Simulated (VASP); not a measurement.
# GdN: single point with PBE+U

The system is GdN.

```xyz
2
Lattice="0.0000 2.5013 2.5013 2.5013 0.0000 2.5013 2.5013 2.5013 0.0000" Properties=species:S:1:pos:R:3 pbc="T T T"
Gd    2.5013    2.5013    2.5013
N     0.0000    0.0000    0.0000
```

```json
{
  "Program": "VASP 6.6.1",
  "Task": "single point",
  "Functional": "PBE",
  "Potentials or basis": "VASP PAW PBE potentials, release 64 (Gd, N)",
  "Cutoff": "600 eV",
  "k mesh": "10 × 10 × 10",
  "Occupations": "gaussian, width 0.05 eV",
  "Spin": "collinear spin",
  "Starting moments": "[7.63, -0.15] μB",
  "Hubbard terms": "Gd f U = 6.0 eV"
}
```

The pressure is 0.2 GPa, the band gap on the k mesh is zero (filled and empty bands overlap) and the net moment is 7.00 μB per cell. The site moments are Gd +6.87; N -0.12 μB and the valence electrons inside the program's atomic spheres are Gd 15.21; N 3.62.

Levels at points of the mesh, in eV from the Fermi level:
Spin up:
| k point | band 11 | band 12 | band 13 | band 14 | band 15 | band 16 | band 17 | band 18 | band 19 | band 20 |
| --- | --- | --- | --- | --- | --- | --- | --- | --- | --- | --- |
| (0.00, 0.00, 0.00) | -6.05 | -6.05 | 0.24 | 0.24 | 0.24 | 2.65 | 2.65 | 2.65 | 3.33 | 4.74 |
| (0.50, 0.00, 0.00) | -6.05 | -6.01 | -4.14 | -2.33 | -2.33 | 5.25 | 5.97 | 5.97 | 6.63 | 10.01 |
| (0.50, 0.50, 0.00) | -6.11 | -6.09 | -1.25 | -0.27 | -0.15 | -0.15 | 6.58 | 6.62 | 7.65 | 7.65 |
Spin down:
| k point | band 6 | band 7 | band 8 | band 9 | band 10 | band 11 |
| --- | --- | --- | --- | --- | --- | --- |
| (0.00, 0.00, 0.00) | -0.33 | -0.33 | -0.33 | 3.46 | 3.46 | 3.46 |
| (0.50, 0.00, 0.00) | -3.90 | -2.25 | -2.25 | 4.51 | 4.88 | 4.88 |
| (0.50, 0.50, 0.00) | -0.96 | -0.42 | -0.42 | 0.38 | 4.95 | 4.98 |

Eigenvalues of the final occupation matrices:
```tsv
site	spin	trace	eigenvalues
site 1 f	1	6.94	0.99 0.99 0.99 0.99 0.99 0.99 0.99
site 1 f	2	0.04	0.00 0.00 0.00 0.00 0.01 0.01 0.01
```

Wall time 100 s on 1 thread of Intel Xeon 8481C, on a shared host, peak memory 0.23 GiB.

Caveat: spin-orbit coupling is left out, which moves the levels of the heavy elements; a cell with one magnetic atom can't hold antiferromagnetic order, which such compounds often take.
